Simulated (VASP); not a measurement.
# ZrH (P4_2/mmc) in VASP: notebook

ZrH is run at these levels: PBEsol; tasks: single point.

Program: VASP 6.6.1. These are calculated values, not measurements. Logs are shortened: lines on timing, memory, paths and dates and some standing lists are left out, and cuts for length are marked.

## Step 1: The cell of the first run

Symmetry: P4_2/mmc, No. 131, tetragonal system. Conventional cell: a = 3.178 Å, b = 3.178 Å, c = 4.948 Å, α = 90.00°, β = 90.00°, γ = 90.00°. Within 2.7 Å of Zr (site symmetry mmm) lie 4 H at 2.01 Å. H (site symmetry -4m2) has 4 Zr at 2.01 Å and 2 H at 2.47 Å within 2.7 Å.

## Step 2: Single point, PBEsol (equal xx and yy strain of -2 %)

Input file INCAR:

```
  PREC = Accurate
  ENCUT = 500
  EDIFF = 1E-6
  ISMEAR = -1
  SIGMA = 0.02
  LREAL = F
  LASPH = T
  NELM = 120
  ALGO = Normal
  ISIF = 2
  LWAVE = F
  LCHARG = F
  GGA = PS
  NBANDS = 21
  GGA_COMPAT = F
```

Input file KPOINTS:

```
Automatic mesh
0
Gamma
  9 9 6
```

Input file POSCAR:

```
ZrH
1.0
    3.1779358645      0.0000000000      0.0000000000
    0.0000000000      3.1779358645      0.0000000000
    0.0000000000      0.0000000000      4.9480000000
Zr H
2 2
Direct
    0.0000000000      0.5000000000      0.0000000000
    0.5000000000      0.0000000000      0.5000000000
    0.0000000000      0.0000000000      0.7500000000
    0.0000000000      0.0000000000      0.2500000000
```

Potentials or basis: VASP PAW PBE potentials, release 64 (Zr_sv, H).

Command:

```sh
$ cat potpaw_PBE.64/Zr_sv/POTCAR potpaw_PBE.64/H/POTCAR > POTCAR
$ mpirun -np 1 vasp_std > vasp.out
```

OUTCAR:

```text
PREC = Accurate
   ENCUT = 500
   EDIFF = 1E-6
   ISMEAR = -1
   LREAL = F
   LASPH = T
   NELM = 120
   ISIF = 2
   GGA = PS

 ion  position               nearest neighbor table
   1  0.000  0.500  0.000-   3 2.01   4 2.01   3 2.01   4 2.01   2 3.34   2 3.34   2 3.34   2 3.34
                             2 3.34   2 3.34   2 3.34   2 3.34
   2  0.500  0.000  0.500-   3 2.01   4 2.01   3 2.01   4 2.01   1 3.34   1 3.34   1 3.34   1 3.34
                             1 3.34   1 3.34   1 3.34   1 3.34
   3  0.000  0.000  0.750-   1 2.01   2 2.01   1 2.01   2 2.01
   4  0.000  0.000  0.250-   1 2.01   2 2.01   1 2.01   2 2.01

  LATTYP: Found a simple tetragonal cell.
 ALAT       =     3.1779358645
 C/A-ratio  =     1.5569854808

  Lattice vectors:

 A1 = (   3.1779358645,   0.0000000000,   0.0000000000)
 A2 = (   0.0000000000,   3.1779358645,   0.0000000000)
 A3 = (   0.0000000000,   0.0000000000,   4.9480000000)

Analysis of symmetry for initial positions (statically):
=====================================================================
 Subroutine PRICEL returns:
 Original cell was already a primitive cell.

 Routine SETGRP: Setting up the symmetry group for a
 simple tetragonal supercell.

 Subroutine GETGRP returns: Found 16 space group operations
 (whereof  8 operations were pure point group operations)
 out of a pool of 16 trial point group operations.

The static configuration has the point symmetry D_2h.
 The point group associated with its full space group is D_4h.

Analysis of symmetry for dynamics (positions and initial velocities):
=====================================================================
 Subroutine PRICEL returns:
 Original cell was already a primitive cell.

 Routine SETGRP: Setting up the symmetry group for a
 simple tetragonal supercell.

 Subroutine GETGRP returns: Found 16 space group operations
 (whereof  8 operations were pure point group operations)
 out of a pool of 16 trial point group operations.

The dynamic configuration has the point symmetry D_2h.
 The point group associated with its full space group is D_4h.

 Subroutine INISYM returns: Found 16 space group operations
 (whereof  8 operations are pure point group operations),
 and found     1 'primitive' translations

----------------------------------------------------------------------------------------

                                     Primitive cell

  volume of cell :      49.9712

  direct lattice vectors                    reciprocal lattice vectors
     3.177935865  0.000000000  0.000000000     0.314669661  0.000000000  0.000000000
     0.000000000  3.177935865  0.000000000     0.000000000  0.314669661  0.000000000
     0.000000000  0.000000000  4.948000000     0.000000000  0.000000000  0.202101859

  length of vectors
     3.177935865  3.177935865  4.948000000     0.314669661  0.314669661  0.202101859

  position of ions in fractional coordinates (direct lattice)
     0.000000000  0.500000000  0.000000000
     0.500000000  0.000000000  0.500000000
     0.000000000  0.000000000  0.750000000
     0.000000000  0.000000000  0.250000000

  ion indices of the primitive-cell ions
   primitive index   ion index
                 1           1
                 2           2
                 3           3
                 4           4

----------------------------------------------------------------------------------------

 KPOINTS: Automatic mesh

Automatic generation of k-mesh.
 Grid dimensions read from file:
 generate k-points for:    9    9    6

 Generating k-lattice:

  Cartesian coordinates                     Fractional coordinates (reciprocal lattice)
     0.034963296  0.000000000  0.000000000     0.111111111  0.000000000  0.000000000
     0.000000000  0.034963296  0.000000000     0.000000000  0.111111111  0.000000000
     0.000000000  0.000000000  0.033683643     0.000000000  0.000000000  0.166666667

  Length of vectors
     0.034963296  0.034963296  0.033683643

  Shift w.r.t. Gamma in fractional coordinates (k-lattice)
     0.000000000  0.000000000  0.000000000

 Subroutine IBZKPT returns following result:
 ===========================================

 Found     60 irreducible k-points:

 Following reciprocal coordinates:
            Coordinates               Weight
  0.000000  0.000000  0.000000      1.000000
  0.111111  0.000000  0.000000      4.000000
  0.222222  0.000000  0.000000      4.000000
  0.333333  0.000000  0.000000      4.000000
  0.444444  0.000000  0.000000      4.000000
  0.111111  0.111111  0.000000      4.000000
[... 16 lines left out ...]
  0.333333  0.111111  0.166667     16.000000
  0.444444  0.111111  0.166667     16.000000
 [... further k-points ...]
   k-points           NKPTS =     60   k-points in BZ     NKDIM =     60   number of bands    NBANDS=     21
   number of dos      NEDOS =    301   number of ions     NIONS =      4
   total plane-waves  NPLWV =  20736
   dimension x,y,z NGX =    24 NGY =   24 NGZ =   36
   dimension x,y,z NGXF=    48 NGYF=   48 NGZF=   72
   ions per type =               2   2
   NGX,Y,Z   is equivalent  to a cutoff of  12.56, 12.56, 12.10 a.u.
   NGXF,Y,Z  is equivalent  to a cutoff of  25.11, 25.11, 24.19 a.u.
 SYSTEM =  unknown system
   PREC   = accura    normal or accurate (medium, high low for compatibility)
   ISTART =      0    job   : 0-new  1-cont  2-samecut
   ICHARG =      2    charge: 1-file 2-atom 10-const
   ISPIN  =      1    spin polarized calculation?
   LNONCOLLINEAR =      F non collinear calculations
   LSORBIT =      F    spin-orbit coupling
   LASPH  =      T    aspherical Exc in radial PAW
   ENCUT  =  500.0 eV  36.75 Ry    6.06 a.u.   5.79  5.79  9.02*2*pi/ulx,y,z
   NELM   =    120;   NELMIN=  2; NELMDL= -5     # of ELM steps
   EDIFF  = 0.1E-05   stopping-criterion for ELM
   LREAL  =      F    real-space projection
   EDIFFG = 0.1E-04   stopping-criterion for IOM
   NSW    =      0    number of steps for IOM
   IBRION =     -1    ionic relax: 0-MD 1-quasi-New 2-CG
   NFREE  =      0    steps in history (QN), initial steepest desc. (CG)
   ISIF   =      2    stress and relaxation
   ISYM   =      2    0-nonsym 1-usesym 2-fastsym
   POTIM  = 0.5000    time-step for ionic-motion
   TEBEG  =    0.0;   TEEND  =   0.0 temperature during run
   PSTRESS=    0.0 pullay stress
   NELECT =      26.0000    total number of electrons
   NUPDOWN=      -1.0000    fix difference up-down
   EMIN   =  10.00;   EMAX   =-10.00  energy-range for DOS
   EFERMI =   0.00;   METHOD = LEGACY
   ISMEAR =    -1;   SIGMA  =   0.02  broadening in eV -4-tet -1-fermi 0-gaus
   EFERMI_NEDOS =   21; number of points for ismear=-14 and -15
   IALGO  =     38    algorithm
   IMIX   =      4    mixing-type and parameters
     AMIX     =   0.40;   BMIX     =  1.00
     AMIX_MAG =   1.60;   BMIX_MAG =  1.00
  volume/ion in A,a.u.               =      12.49        84.31
  Fermi-wavevector in a.u.,A,eV,Ry     =   1.316718  2.488235 23.589035  1.733745
  Thomas-Fermi vector in A             =   2.446810
   LORBIT       =      0    0 simple, 1 ext, 2 COOP (PROOUT), +10 PAW based schemes
   GGA     = PS    functional components
   LHFCALC =     F    Hartree Fock is set to
   AEXX    =    0.0000 exact exchange contribution
   IVDW    =     0    specifies the selected vdW correction
   LEPSILON=     F    determine dielectric tensor
   LRPA    =     F    only Hartree local field effects (RPA)
 non-spin polarized calculation
  energy-cutoff  :      500.00
  volume of cell :       49.97
 maximum number of plane-waves:      1284
 NGX is ok and might be reduce to    24

 number of electron      25.9999998 magnetization

 Free energy of the ion-electron system (eV)
  ---------------------------------------------------
  ext. energy  EPLUGINS =         0.00000000
  ---------------------------------------------------
  free energy    TOTEN  =       -26.64716183 eV

  energy without entropy =      -26.64348044  energy(sigma->0) =      -26.64532114

 E-fermi :   8.4879     XC(G=0): -11.3450

 val. band max:        8.4867554647   @ k =   0.4444   0.3333   0.5000
 cond. band min:       8.4927292097   @ k =   0.2222   0.0000   0.1667
 fundamental gap:      0.0059737449
 Fermi energy:         8.4879011283

 k-point     1 :       0.0000    0.0000    0.0000
  band No.  band energies     occupation
      1     -40.1831      2.00000
      2     -40.0599      2.00000
      3     -18.6452      2.00000
      4     -18.0483      2.00000
      5     -18.0483      2.00000
      6     -17.8464      2.00000
[... 13 lines left out ...]
     20      13.5147      0.00000
     21      14.8424      0.00000

 k-point     2 :       0.1111    0.0000    0.0000
  band No.  band energies     occupation
      1     -40.1730      2.00000
      2     -40.0572      2.00000
      3     -18.6131      2.00000
      4     -18.1207      2.00000
      5     -18.0370      2.00000
      6     -17.8851      2.00000
[... 13 lines left out ...]
     20      13.4989      0.00000
     21      15.7180      0.00000

 k-point     3 :       0.2222    0.0000    0.0000
  band No.  band energies     occupation
      1     -40.1462      2.00000
      2     -40.0514      2.00000
      3     -18.5230      2.00000
      4     -18.3020      2.00000
      5     -18.0750      2.00000
      6     -18.0069      2.00000
[... 13 lines left out ...]
     20      14.1540      0.00000
     21      15.0363      0.00000
[... 457 lines left out ...]
 k-point    23 :       0.3333    0.1111    0.1667
  band No.  band energies     occupation
      1     -40.0992      2.00000
      2     -40.0484      2.00000
      3     -18.5647      2.00000
      4     -18.3627      2.00000
      5     -18.2491      2.00000
      6     -18.0264      2.00000
[... 13 lines left out ...]
     20      14.4966      0.00000
     21      15.5840      0.00000

 k-point    24 :       0.4444    0.1111    0.1667
  band No.  band energies     occupation
      1     -40.0709      2.00000
      2     -40.0522      2.00000
      3     -18.6798      2.00000
      4     -18.4555      2.00000
      5     -18.1734      2.00000
      6     -18.0553      2.00000
[... 13 lines left out ...]
     20      14.5267      0.00000
     21      16.2500      0.00000

 [... further k-points ...]

------------------------ aborting loop because EDIFF is reached ----------------------------------------

  FORCE on cell =-STRESS in cart. coord.  units (eV):
  Direction    XX          YY          ZZ          XY          YZ          ZX
  --------------------------------------------------------------------------------------
  -------------------------------------------------------------------------------------
  Total        0.5772637      0.5772637      0.8896826     -0.0000000      0.0000000      0.0000000
  in kB       18.5082287     18.5082287     28.5250039     -0.0000000      0.0000000      0.0000000
  external PRESSURE =      21.8471537 kB  Pullay stress =       0.0000000 kB

 VOLUME and BASIS-vectors are now :
 -----------------------------------------------------------------------------
  energy-cutoff  :      500.00
  volume of cell :       49.97
      direct lattice vectors                 reciprocal lattice vectors
     3.177935865  0.000000000  0.000000000     0.314669661  0.000000000  0.000000000
     0.000000000  3.177935865  0.000000000     0.000000000  0.314669661  0.000000000
     0.000000000  0.000000000  4.948000000     0.000000000  0.000000000  0.202101859

 POSITION                                       TOTAL-FORCE (eV/Angst)
 -----------------------------------------------------------------------------------
      0.00000      1.58897      0.00000         0.000000      0.000000     -0.000000
      1.58897      0.00000      2.47400         0.000000      0.000000     -0.000000
      0.00000      0.00000      3.71100         0.000000      0.000000      0.000000
      0.00000      0.00000      1.23700        -0.000000     -0.000000      0.000000
 -----------------------------------------------------------------------------------
    total drift:                                0.000000      0.000000     -0.000000

  FREE ENERGIE OF THE ION-ELECTRON SYSTEM (eV)
  ---------------------------------------------------
  free  energy   TOTEN  =       -26.6471618287 eV

  energy  without entropy=      -26.6434804429  energy(sigma->0) =      -26.64532114
```

Wall time 33 s (1 thread of Intel Xeon 8259CL, shared host); peak memory 0.19 GiB.

Results:

```
Free energy            : -26.6472 eV
Pressure               : 2.2 GPa
Band gap on the k mesh : zero (bands 13 and 14 overlap by 0.97 eV)
```

Caveat: the cell differs from its parent crystal (equal xx and yy strain of -2 %); the PAW data sets were made with another functional, which shifts forces and pressure a little.

(Part 1 of 2 ends here.)

The gap in the log of VASP goes by the Fermi energy; the results here count the filled bands.